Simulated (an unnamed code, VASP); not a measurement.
ScF3: VASP beside the unnamed code

```
Sc F
1.0
     3.49436    0.00000    0.00000
    -1.74718    3.02621    0.00000
     0.00000    0.00000   17.00000
Sc F
1 3
Direct
  0.66667 0.33333 0.50000
  0.00000 0.00000 0.44068
  0.00000 0.00000 0.55932
  0.33333 0.66667 0.50000
```

Alike in both runs: task single point; functional PBE; k mesh 6 × 6 × 1; occupations gaussian, width 0.1 eV; no spin polarisation.

|  | VASP | unnamed code |
| --- | --- | --- |
| version | VASP 6.6.1 | unnamed code |
| potentials or method | VASP PAW PBE potentials, release 64 (Sc_sv, F) | scalar-relativistic, plane waves, PAW |
| plane-wave cutoff (eV) | 520 | 420 |
| valence electrons in the cell | 32 | 32 |

The unnamed code gave:

```
gap on the k mesh at the Fermi level (eV) : 4.37
least direct gap on the mesh (eV)         : 4.38
rms of the force components (eV/Å)        : 1.747
```

Problem. Estimate VASP's values.

Solution. gap on the k mesh at the Fermi level (eV): 4.35; least direct gap on the mesh (eV): 4.36; rms of the force components (eV/Å): 1.761.

Atom by atom the forces differ by 0.014 eV/Å (rms over components). The unnamed code's warnings: slab cell height set.

Time and hardware:

- unnamed code: 7.8 s of wall time on 1 thread of an Arm Neoverse N1, started by `dft run input.yaml --threads 1 --pin off --max-ram 2560MiB --backend cpu --events-out ev --progress --plain --runs-dir out`.

Each run was timed once on a shared host, so it is rough. A time includes anything else that the run computed. The unnamed code was a development build.
